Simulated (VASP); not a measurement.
Wanted: the native input for a VASP 6.6.1 run.

| Item | Value |
| --- | --- |
| Task | relaxation of cell and atoms |
| Functional | PBEsol |
| Potentials or basis | VASP PAW PBE potentials, release 64 (Sn_d) |
| Cutoff | 500 eV |
| k mesh | 6 × 6 × 6 |
| Occupations | gaussian, width 0.05 eV |
| Spin | no spin polarisation |
| Target pressure | 20 GPa |
| Dipole correction | no |
| Further INCAR settings | ALGO = Normal; EDIFF = 1e-07; IBRION = 2; EDIFFG = -0.01; NSW = 80; ISIF = 3 |

The structure of Sn lies in POSCAR:

```
Sn
1.0
    0.0000000000      3.2350000000      3.2350000000
    3.2350000000      0.0000000000      3.2350000000
    3.2350000000      3.2350000000      0.0000000000
Sn
2
Direct
    0.0000000000      0.0000000000      0.0000000000
    0.2500000000      0.2500000000      0.2500000000
```

This isn't the form of Sn at room conditions, which is tetragonal (white tin).

The input as run:

INCAR

```
SYSTEM = Sn
  PREC = Accurate
  ENCUT = 500
  EDIFF = 1E-7
  ISMEAR = 0
  SIGMA = 0.05
  LREAL = .False.
  LASPH = .True.
  NELM = 120
  ALGO = Normal
  ISIF = 3
  LWAVE = .False.
  LCHARG = .False.
  GGA = PS
  IBRION = 2
  NSW = 80
  EDIFFG = -0.01
  PSTRESS = 200.0
  GGA_COMPAT = .False.
  NELMIN = 4
```

KPOINTS

```
regular mesh
0
Gamma
  6 6 6
  0 0 0
```

Potentials or basis: VASP PAW PBE potentials, release 64 (Sn_d).

The run is started by

```console
$ cat potpaw_PBE.64/Sn_d/POTCAR > POTCAR
$ mpirun -np 1 vasp_std > vasp.out
```

Results of the run:

```yaml
Relaxed_volume: 27.00 Å³/atom
Relaxed_cell: a = 4.243 Å, b = 4.243 Å, c = 4.243 Å, α = 60.00°, β = 60.00°, γ = 60.00°
Space_group_after_relaxing_to_0.1_Å: Fd-3m (No. 227)
Energy_change_on_relaxing_the_run_minimises_the_enthalpy: +381.4 meV/atom
Ionic_steps: 5
Pressure_after_relaxing: 20.0 GPa
```

Caveat: the cell is relaxed towards a set pressure, so the run minimises the enthalpy, not the energy; the volume moved by over 15 % at a fixed basis, so the end points are rough; the PAW data sets were made with another functional, which shifts forces and pressure a little.

It took 52 s on 1 thread of Intel Xeon 8481C (shared host), peak memory 0.22 GiB.
